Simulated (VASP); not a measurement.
A run of VASP 6.6.1:

Contents of POSCAR:

```
SnS3
1.0
    0.0000000000      3.3473708704      3.3473708704
    3.3473708704      0.0000000000      3.3473708704
    3.3473708704      3.3473708704      0.0000000000
Sn S
1 3
Direct
    0.0000000000      0.0000000000      0.0000000000
    0.5000000000      0.5000000000      0.5000000000
    0.2500000000      0.2500000000      0.2500000000
    0.7500000000      0.7500000000      0.7500000000
```

INCAR.step1

```
SYSTEM = SnS3
PREC = Accurate
ENCUT = 550
ISMEAR = -1
SIGMA = 0.02
LREAL = .False.
LASPH = .True.
NELM = 120
NBANDS = 24
GGA = PE
ALGO = Normal
EDIFF = 1E-5
LWAVE = .True.
LCHARG = .False.
GGA_COMPAT = .False.
```

INCAR.step2

```
SYSTEM = SnS3
PREC = Accurate
ENCUT = 550
EDIFF = 1E-6
ISMEAR = -1
SIGMA = 0.02
LREAL = .False.
LASPH = .True.
NELM = 120
ALGO = Normal
ISIF = 2
LWAVE = .False.
LCHARG = .False.
METAGGA = R2SCAN
LMIXTAU = .True.
NBANDS = 24
ISTART = 1
GGA_COMPAT = .False.
```

File KPOINTS:

```
regular mesh
0
Gamma
  6 6 6
  0 0 0
```

Potentials or basis: VASP PAW PBE potentials, release 64 (Sn_d, S).

The run is started by

```console
$ cat potpaw_PBE.64/Sn_d/POTCAR potpaw_PBE.64/S/POTCAR > POTCAR
$ cp INCAR.step1 INCAR
$ mpirun -np 1 vasp_std > vasp.out
$ cp INCAR.step2 INCAR
$ mpirun -np 1 vasp_std > vasp.out
```

Hardware: 1 thread of Intel Xeon 8481C (shared host).

Q: Estimate the wall time of this run.

A: Run time: 120 s on 1 thread of Intel Xeon 8481C (shared host), peak memory 0.22 GiB. Counts: k points 16.
